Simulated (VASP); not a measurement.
# Y in VASP: single point with PBE

Aim: the single point of Y with PBE.

Everything below comes from runs of VASP 6.6.1. Logs are shortened: lines on timing, memory, paths and dates and some standing lists are left out, and cuts for length are marked.

## Step 1: The cell of the first run

The cell holds a sublattice, 1 atom: a = 4.870 Å, b = 4.870 Å, c = 4.060 Å, α = 90.00°, β = 90.00°, γ = 120.00°.

## Step 2: Single point, PBE

INCAR reads:

```
PREC     = Accurate       # precision mode
ENCUT    = 400            # plane-wave cutoff, eV
EDIFF    = 1E-6           # SCF threshold, eV
ISMEAR   = 0              # smearing method
SIGMA    = 0.1            # smearing width, eV
LREAL    = False          # projectors in reciprocal space
LASPH    = True           # aspherical terms in the spheres
NELM     = 120            # most SCF steps
ALGO     = Normal         # electronic algorithm
ISIF     = 2              # what is computed and relaxed
LWAVE    = False          # write WAVECAR
LCHARG   = False          # write CHGCAR
GGA      = PE             # functional
NBANDS   = 12             # bands
GGA_COMPAT= False
```

KPOINTS reads:

```
Automatic mesh
0
Gamma
  9 9 8
```

POSCAR reads:

```
Y
1.0
    4.8700000000      0.0000000000      0.0000000000
   -2.4350000000      4.2175437164      0.0000000000
    0.0000000000      0.0000000000      4.0600000000
Y
1
Direct
    0.0000000000      0.0000000000      0.0000000000
```

Potentials or basis: VASP PAW PBE potentials, release 64 (Y_sv).

Launch:

```sh
cat potpaw_PBE.64/Y_sv/POTCAR > POTCAR
mpirun -np 1 vasp_std > vasp.out
```

OUTCAR:

```text
PREC = Accurate
   ENCUT = 400
   EDIFF = 1E-6
   ISMEAR = 0
   LREAL = False
   LASPH = True
   NELM = 120
   ISIF = 2
   GGA = PE

 ion  position               nearest neighbor table
   1  0.000  0.000  0.000-

  LATTYP: Found a hexagonal cell.
 ALAT       =     4.8700000000
 C/A-ratio  =     0.8336755647

  Lattice vectors:

 A1 = (   4.8700000000,   0.0000000000,   0.0000000000)
 A2 = (  -2.4350000000,   4.2175437164,   0.0000000000)
 A3 = (   0.0000000000,   0.0000000000,   4.0600000000)

Analysis of symmetry for initial positions (statically):
=====================================================================
 Subroutine PRICEL returns:
 Original cell was already a primitive cell.

 Routine SETGRP: Setting up the symmetry group for a
 hexagonal supercell.

 Subroutine GETGRP returns: Found 24 space group operations
 (whereof 24 operations were pure point group operations)
 out of a pool of 24 trial point group operations.

The static configuration has the point symmetry D_6h.

Analysis of symmetry for dynamics (positions and initial velocities):
=====================================================================
 Subroutine PRICEL returns:
 Original cell was already a primitive cell.

 Routine SETGRP: Setting up the symmetry group for a
 hexagonal supercell.

 Subroutine GETGRP returns: Found 24 space group operations
 (whereof 24 operations were pure point group operations)
 out of a pool of 24 trial point group operations.

The dynamic configuration has the point symmetry D_6h.

 Subroutine INISYM returns: Found 24 space group operations
 (whereof 24 operations are pure point group operations),
 and found     1 'primitive' translations

----------------------------------------------------------------------------------------

                                     Primitive cell

  volume of cell :      83.3901

  direct lattice vectors                    reciprocal lattice vectors
     4.870000000  0.000000000  0.000000000     0.205338809  0.118552417  0.000000000
    -2.435000000  4.217543716  0.000000000     0.000000000  0.237104833  0.000000000
     0.000000000  0.000000000  4.060000000     0.000000000  0.000000000  0.246305419

  length of vectors
     4.870000000  4.870000000  4.060000000     0.237104833  0.237104833  0.246305419

  position of ions in fractional coordinates (direct lattice)
     0.000000000  0.000000000  0.000000000

  ion indices of the primitive-cell ions
   primitive index   ion index
[... 81 lines left out ...]
   POTIM  = 0.5000    time-step for ionic-motion
   TEBEG  =    0.0;   TEEND  =   0.0 temperature during run
   PSTRESS=    0.0 pullay stress
   NELECT =      11.0000    total number of electrons
   NUPDOWN=      -1.0000    fix difference up-down
   EMIN   =  10.00;   EMAX   =-10.00  energy-range for DOS
   EFERMI =   0.00;   METHOD = LEGACY
   ISMEAR =     0;   SIGMA  =   0.10  broadening in eV -4-tet -1-fermi 0-gaus
   EFERMI_NEDOS =   21; number of points for ismear=-14 and -15
   IALGO  =     38    algorithm
   IMIX   =      4    mixing-type and parameters
     AMIX     =   0.40;   BMIX     =  1.00
     AMIX_MAG =   1.60;   BMIX_MAG =  1.00
  volume/ion in A,a.u.               =      83.39       562.74
  Fermi-wavevector in a.u.,A,eV,Ry     =   0.833363  1.574828  9.449162  0.694494
  Thomas-Fermi vector in A             =   1.946574
   LORBIT       =      0    0 simple, 1 ext, 2 COOP (PROOUT), +10 PAW based schemes
   GGA     = PE    functional components
   LHFCALC =     F    Hartree Fock is set to
   AEXX    =    0.0000 exact exchange contribution
   IVDW    =     0    specifies the selected vdW correction
   LEPSILON=     F    determine dielectric tensor
   LRPA    =     F    only Hartree local field effects (RPA)
 non-spin polarized calculation
 Gauss-broadening in eV      SIGMA  =   0.10
  energy-cutoff  :      400.00
  volume of cell :       83.39
 maximum number of plane-waves:      1532
 NGX is ok and might be reduce to    32
   NGX = 15   NGY = 15   NGZ = 13

 number of electron      11.0000001 magnetization

 Free energy of the ion-electron system (eV)
  ---------------------------------------------------
  ext. energy  EPLUGINS =         0.00000000
  ---------------------------------------------------
  free energy    TOTEN  =        -4.10430429 eV

  energy without entropy =       -4.07228276  energy(sigma->0) =       -4.08829352

 E-fermi :  -0.3248     XC(G=0):  -6.3771

 val. band max:       -0.3271366835   @ k =   0.3333   0.3333   0.2500
 cond. band min:      -0.3187398883   @ k =   0.4444   0.0000   0.5000
 fundamental gap:      0.0083967953
 Fermi energy:        -0.3247618620

 k-point     1 :       0.0000    0.0000    0.0000
  band No.  band energies     occupation
      1     -45.1631      2.00000
      2     -25.0777      2.00000
      3     -25.0777      2.00000
      4     -24.8846      2.00000
      5      -3.2829      2.00000
      6      -0.5020      1.98781
      7       0.3358      0.00000
      8       0.3358      0.00000
      9       1.5843      0.00000
     10       1.5843      0.00000
     11       5.3912      0.00000
     12       5.3912      0.00000
[... 331 lines left out ...]
 k-point    24 :       0.3333    0.3333    0.1250
  band No.  band energies     occupation
      1     -45.1621      2.00000
      2     -25.0847      2.00000
      3     -25.0847      2.00000
      4     -24.8940      2.00000
      5      -1.1851      2.00000
      6      -0.4234      1.83694
      7      -0.4234      1.83694
      8       1.0337      0.00000
      9       1.0656      0.00000
     10       1.0656      0.00000
     11       2.2654      0.00000
     12       2.2654      0.00000

 [... further k-points ...]

------------------------ aborting loop because EDIFF is reached ----------------------------------------

  FORCE on cell =-STRESS in cart. coord.  units (eV):
  Direction    XX          YY          ZZ          XY          YZ          ZX
  --------------------------------------------------------------------------------------
  -------------------------------------------------------------------------------------
  Total       -2.8039537     -2.8039537     -3.0193605      0.0000000      0.0000000     -0.0000000
  in kB      -53.8724630    -53.8724630    -58.0110810      0.0000000      0.0000000     -0.0000000
  external PRESSURE =     -55.2520023 kB  Pullay stress =       0.0000000 kB

 VOLUME and BASIS-vectors are now :
 -----------------------------------------------------------------------------
  energy-cutoff  :      400.00
  volume of cell :       83.39
      direct lattice vectors                 reciprocal lattice vectors
     4.870000000  0.000000000  0.000000000     0.205338809  0.118552417  0.000000000
    -2.435000000  4.217543716  0.000000000     0.000000000  0.237104833  0.000000000
     0.000000000  0.000000000  4.060000000     0.000000000  0.000000000  0.246305419

 POSITION                                       TOTAL-FORCE (eV/Angst)
 -----------------------------------------------------------------------------------
      0.00000      0.00000      0.00000         0.000000      0.000000      0.000000
 -----------------------------------------------------------------------------------
    total drift:                                0.000000      0.000000     -0.000000

  FREE ENERGIE OF THE ION-ELECTRON SYSTEM (eV)
  ---------------------------------------------------
  free  energy   TOTEN  =        -4.1043042883 eV

  energy  without entropy=       -4.0722827613  energy(sigma->0) =       -4.08829352
```

OSZICAR:

```text
N       E                     dE             d eps       ncg     rms          rms(c)
DAV:   1     0.146474537568E+02    0.14647E+02   -0.43201E+03  1648   0.591E+02
DAV:   2    -0.362053697004E+01   -0.18268E+02   -0.17816E+02  1832   0.115E+02
DAV:   3    -0.468069095118E+01   -0.10602E+01   -0.10274E+01  2168   0.163E+01
DAV:   4    -0.472695273440E+01   -0.46262E-01   -0.45943E-01  1808   0.323E+00
DAV:   5    -0.472764753538E+01   -0.69480E-03   -0.69452E-03  2072   0.369E-01    0.114E+01
DAV:   6    -0.420861275541E+01    0.51903E+00   -0.57044E-01  1536   0.378E+00    0.707E+00
DAV:   7    -0.411182406615E+01    0.96789E-01   -0.58916E-01  1584   0.353E+00    0.918E-01
DAV:   8    -0.410983133085E+01    0.19927E-02   -0.14381E-01  1544   0.193E+00    0.126E+00
DAV:   9    -0.410415677214E+01    0.56746E-02   -0.12255E-02  1560   0.610E-01    0.248E-01
DAV:  10    -0.410433376922E+01   -0.17700E-03   -0.25375E-03  1904   0.308E-01    0.130E-01
DAV:  11    -0.410430978743E+01    0.23982E-04   -0.38692E-04  1612   0.141E-01    0.103E-01
DAV:  12    -0.410430665374E+01    0.31337E-05   -0.28974E-05  1756   0.382E-02    0.383E-02
DAV:  13    -0.410430565358E+01    0.10002E-05   -0.15693E-05  2204   0.166E-02    0.126E-02
DAV:  14    -0.410430432836E+01    0.13252E-05   -0.30840E-06  1592   0.115E-02    0.227E-03
DAV:  15    -0.410430428833E+01    0.40034E-07   -0.12973E-07   840   0.238E-03
   1 F= -.41043043E+01 E0= -.40882935E+01  d E =-.320215E-01
```

Run time: 43 s. Hardware: 1 thread of Intel Xeon 8259CL, shared host; peak memory 0.17 GiB.

What came out:

```yaml
Free_energy: -4.1043 eV
Pressure: -5.5 GPa
Band_gap_on_the_k_mesh: zero (an odd number of electrons rules out a gap without spin polarisation)
```

Levels at points of the mesh, in eV from the Fermi level:
```csv
k point,band 2,band 3,band 4,band 5,band 6,band 7,band 8,band 9
"(0.00, 0.00, 0.00)",-24.75,-24.75,-24.56,-2.96,-0.18,0.66,0.66,1.91
"(0.00, 0.00, 0.50)",-24.75,-24.75,-24.63,-1.21,0.02,0.89,0.89,0.93
```
